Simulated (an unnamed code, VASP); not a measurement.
## Two plane-wave programs on CuSi16

```xyz
17
Lattice="0.0000 5.4300 5.4300 5.4300 0.0000 5.4300 5.4300 5.4300 0.0000" Properties=species:S:1:pos:R:3 pbc="T T T"
Si    0.0000    0.0000    0.0000
Si    1.3575    1.3575    1.3575
Si    2.7150    2.7150    0.0000
Si    4.0725    4.0725    1.3575
Si    2.7150    0.0000    2.7150
Si    4.0725    1.3575    4.0725
Si    5.4300    2.7150    2.7150
Si    6.7875    4.0725    4.0725
Si    0.0000    2.7150    2.7150
Si    1.3575    4.0725    4.0725
Si    2.7150    5.4300    2.7150
Si    4.0725    6.7875    4.0725
Si    2.7150    2.7150    5.4300
Si    4.0725    4.0725    6.7875
Si    5.4300    5.4300    5.4300
Si    6.7875    6.7875    6.7875
Cu    8.1709    8.1486    8.1380
```

Alike in both runs: task relaxation of the atoms; functional PBEsol; k mesh 2 × 2 × 2; occupations gaussian, width 0.05 eV; collinear spin.

```csv
,VASP,unnamed code
version,VASP 6.6.1,unnamed code
potentials or method,"VASP PAW PBE potentials, release 64 (Si, Cu)","scalar-relativistic, plane waves, PAW"
plane-wave cutoff (eV),520,420
valence electrons in the cell,75,83
```

|  | VASP | unnamed code | unnamed code less VASP |
| --- | --- | --- | --- |
| net moment per atom (μB) | 0.00 | 0.00 | 0.000 |

VASP's potentials were made for PBE, not for PBEsol, and the unnamed code warns of the same on its side. VASP's potentials hold 75 valence electrons a cell and the unnamed code's 83, so a difference there can come from the potentials and not from the codes. The unnamed code's warnings: seeded moment not kept.

The k mesh is coarse, so the values compare programs but aren't converged.

Run times:

- unnamed code: 44 s of wall time on 2 threads of an Arm Neoverse V2, started by `dft run input.yaml --threads 2 --pin off --max-ram 5120MiB --backend cpu --events-out ev --progress --plain --runs-dir out`.

Each time is that of a single run on a shared host, so it is rough. The unnamed code's time covers its whole relaxation, of 4 steps. The unnamed code was a development build.
